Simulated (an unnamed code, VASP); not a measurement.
# MgSe in VASP and in the unnamed code

```
CELL_PARAMETERS angstrom
0.00000 2.96843 2.96843
2.96843 0.00000 2.96843
2.96843 2.96843 0.00000
ATOMIC_POSITIONS crystal
Mg 0.00000 0.00000 0.00000
Se 0.25000 0.25000 0.25000
```

Alike in both runs: functional PBEsol; k mesh 8 × 8 × 8; occupations gaussian, width 0.02 eV; no spin polarisation.

The unnamed code relaxed the structure, and its values are those at the end. VASP's run is a single point on that final structure, the one shown.

```csv
,VASP,unnamed code
version,VASP 6.6.1,unnamed code
potentials or method,"VASP PAW PBE potentials, release 64 (Mg, Se), cutoff 600 eV","scalar-relativistic, plane waves, PAW"
valence electrons in the cell,8,26
```

```csv
,VASP,unnamed code,unnamed code less VASP
gap on the k mesh at the Fermi level (eV),2.52,2.52,-0.002
least direct gap on the mesh (eV),2.52,2.52,-0.002
pressure (GPa),0.0,0.0,0.00
```

VASP's potentials were made for PBE, not for PBEsol, and the unnamed code warns of the same on its side. VASP's potentials hold 8 valence electrons a cell and the unnamed code's 26, so a difference there can come from the potentials and not from the codes.

How long it took:

- unnamed code: 3.4 s of wall time on 4 threads of an Arm Neoverse V1, started by `dft run input.yaml --threads 4 --pin off --max-ram 10240MiB --backend cpu --events-out ev --progress --plain --runs-dir out`.

Each time is that of a single run on a host shared with other jobs, which can slow it. The unnamed code's time covers its whole relaxation, of 4 steps. The unnamed code was a development build.
